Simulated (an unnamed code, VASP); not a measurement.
# Two plane-wave programs on MgSe

```
Mg Se
1.0
     0.00000    2.93566    2.93566
     2.93566    0.00000    2.93566
     2.93566    2.93566    0.00000
Mg Se
1 1
Direct
  0.00000 0.00000 0.00000
  0.25000 0.25000 0.25000
```

Alike in both runs: task single point; functional LDA; k mesh 8 × 8 × 8; occupations gaussian, width 0.02 eV; no spin polarisation.

|  | VASP | unnamed code |
| --- | --- | --- |
| version | VASP 6.6.1 | unnamed code |
| potentials or method | VASP PAW LDA potentials, release 64 (Mg, Se), cutoff 600 eV | scalar-relativistic, plane waves, PAW |
| valence electrons in the cell | 8 | 26 |

VASP gave:

- gap on the k mesh at the Fermi level (eV): 2.57
- least direct gap on the mesh (eV): 2.57
- pressure (GPa): -0.2

Question: Which values does the unnamed code return?

Answer: gap on the k mesh at the Fermi level (eV): 2.55; least direct gap on the mesh (eV): 2.55; pressure (GPa): 0.0.

LDA's correlation is that of Perdew and Zunger in VASP and of Perdew and Wang (1992) in the unnamed code. VASP's potentials hold 8 valence electrons a cell and the unnamed code's 26, so a difference there can come from the potentials and not from the codes.

How long it took:

|  | VASP | unnamed code |
| --- | --- | --- |
| wall time | not given | 1.8 s |
| run on | 1 core | 4 threads |
| processor | AMD EPYC 9R14 (Zen 4) | Intel Xeon at 2.7 GHz |
| launch command | `mpirun -np 1 vasp_std > vasp.out` | `dft run input.yaml --threads 4 --pin off --max-ram 8192MiB --backend cpu --events-out ev --progress --plain --runs-dir out` |

Each time is that of a single run on a shared host, so it is rough. A time includes anything else that the run computed. The unnamed code was a development build.
